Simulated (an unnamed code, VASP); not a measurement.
## ZnF2: VASP beside the unnamed code

Contents of POSCAR:

```
ZnF2
1.0
    4.7038118600      0.0000000000      0.0000000000
    0.0000000000      4.7038118600      0.0000000000
    0.0000000000      0.0000000000      3.1291321000
Zn F
2 4
Direct
    0.0000000000      0.0000000000      0.0000000000
    0.5000000000      0.5000000000      0.5000000000
    0.3032131100      0.3032131100      0.0000000000
    0.1967868900      0.8032131100      0.5000000000
    0.6967868900      0.6967868900      0.0000000000
    0.8032131100      0.1967868900      0.5000000000
```

The input INCAR.step1:

```
SYSTEM = ZnF2
  PREC = Accurate
  ENCUT = 660
  ISMEAR = -1
  SIGMA = 0.02
  LREAL = .False.
  LASPH = .True.
  NELM = 120
  NBANDS = 35
  GGA = PE
  ALGO = Normal
  EDIFF = 1E-5
  LWAVE = .True.
  LCHARG = .False.
  GGA_COMPAT = .False.
```

INCAR.step2

```
SYSTEM = ZnF2
  PREC = Accurate
  ENCUT = 660
  EDIFF = 1E-6
  ISMEAR = -1
  SIGMA = 0.02
  LREAL = .False.
  LASPH = .True.
  NELM = 120
  ALGO = Normal
  ISIF = 2
  LWAVE = .False.
  LCHARG = .False.
  METAGGA = R2SCAN
  LMIXTAU = .True.
  NBANDS = 35
  ISTART = 1
  GGA_COMPAT = .False.
```

File KPOINTS:

```
Automatic mesh
0
Gamma
  6 6 10
  0 0 0
```

Input for the unnamed code:

```yaml
crystal:
  lattice:
    - [4.70381186, 0.0, 0.0]
    - [0.0, 4.70381186, 0.0]
    - [0.0, 0.0, 3.1291321]
  atoms:
    - { symbol: Zn, position: [0.0, 0.0, 0.0] }
    - { symbol: Zn, position: [0.5, 0.5, 0.5] }
    - { symbol: F, position: [0.30321311, 0.30321311, 0.0] }
    - { symbol: F, position: [0.19678689, 0.80321311, 0.5] }
    - { symbol: F, position: [0.69678689, 0.69678689, 0.0] }
    - { symbol: F, position: [0.80321311, 0.19678689, 0.5] }
  symmetry: { tolerance: 0.0003 }
hamiltonian:
  xc: r2scan
  pseudopotentials: { kind: paw, paw: { folder: soft_1 } }
basis:
  ecutwfc: 500
magnetization:
  spin_polarized: false
scf:
  occupations: { method: fermi_dirac, width: 0.02 }
kpoints:
  mp_grid: { grid: [6, 6, 10], shift: [0, 0, 0] }
  band_path:
    path:
      - [0.0, 0.0, 0.0]
      - [0.0, 0.5, 0.0]
      - [0.5, 0.5, 0.0]
      - [0.0, 0.0, 0.0]
      - [0.0, 0.0, 0.5]
      - [0.0, 0.5, 0.5]
      - [0.5, 0.5, 0.5]
      - [0.0, 0.0, 0.5]
      - [0.0, 0.5, 0.0]
      - [0.0, 0.5, 0.5]
      - [0.5, 0.5, 0.0]
    npoints: 11
output:
  forces: true
  stress: true
  eigenvalues: true
  bader: true
  populations: true
  elf: true
  write_potential: true
  write_density: true
  volumetric_format: npy
  dos:
    e_range: [-12, 8]
    de: 0.05
    projected: { site_lists: { F: [F], Zn: [Zn] } }
```

Alike in both runs: task single point; functional r2SCAN; k mesh 6 × 6 × 10; occupations fermi-dirac, width 0.02 eV; no spin polarisation.

```csv
,VASP,unnamed code
version,VASP 6.6.1,unnamed code
potentials or method,"VASP PAW PBE potentials, release 64 (Zn, F)",PAW plane waves
plane-wave cutoff (eV),660,500
valence electrons in the cell,52,52
```

The unnamed code gave:

* gap on the k mesh at the Fermi level (eV): 4.27
* pressure (GPa): 0.0
* traceless stress, the component that is largest in VASP (GPa): -0.03
* rms of the force components (eV/Å): 0.000

Q: What did VASP give for the same quantities?

A: gap on the k mesh at the Fermi level (eV): 4.22; pressure (GPa): 0.2; traceless stress, the component that is largest in VASP (GPa): 0.11; rms of the force components (eV/Å): 0.006.

VASP's potentials were made for PBE, not for r2SCAN. Atom by atom the forces differ by 0.006 eV/Å (rms over components). The functional is the same, so the differences come from potentials, cutoffs and numerics.

How long it took:

|  | VASP | unnamed code |
| --- | --- | --- |
| wall time | not given | 21 s |
| run on | 1 core | 2 threads |
| processor | AMD EPYC 9755 | AMD EPYC 9R45 (Zen 5) |
| launch command | `mpirun -np 1 vasp_std > vasp.out` | `dft run input.yaml --threads 2 --pin off --max-ram 5632MiB --backend cpu --events-out ev --progress --plain --runs-dir out` |

Each run was timed once on a host shared with other jobs, which can slow it. A time includes anything else that the run computed. The unnamed code was a development build.
